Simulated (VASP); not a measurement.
**C: single point with PBE+D3(BJ)**

C:

```
CELL_PARAMETERS angstrom
0.00000 2.13410 3.39788
1.23278 0.00000 3.39788
1.23278 2.13410 0.00000
ATOMIC_POSITIONS crystal
C 0.18427 0.81573 0.18427
C 0.81573 0.18427 0.81573
```

This cell differs from its parent crystal: atoms shifted along a free coordinate.

```json
{
 "Program": "VASP 6.6.1",
 "Task": "single point",
 "Functional": "PBE",
 "Dispersion": "D3(BJ)",
 "Potentials or basis": "VASP PAW PBE potentials, release 64 (C)",
 "Cutoff": "520 eV",
 "k mesh": "16 × 16 × 16",
 "Occupations": "gaussian, width 0.03 eV",
 "Spin": "no spin polarisation"
}
```

```
Pressure                   : 8.7 GPa
Largest force              : 6.561 eV/Å
Dispersion energy per atom : -0.154 eV
```

Forces on the atoms (eV/Å):
```
C    0.000 -6.561  0.000
C    0.000  6.561  0.000
```

Stress tensor (GPa, compression positive):
```
27.49  0.00  0.00
 0.00 -1.18  0.00
 0.00  0.00 -0.21
```

It took 52 s on 1 thread of Intel(R) Xeon(R) 6975P-C (Granite Rapids) (shared host), peak memory 0.22 GiB.

Caveat: the cell differs from its parent crystal (atoms shifted along a free coordinate); the stress differs along the axes, from -1 to 27 GPa; forces of over 1 eV/Å act on the atoms, so gaps and moduli don't describe the material at rest.
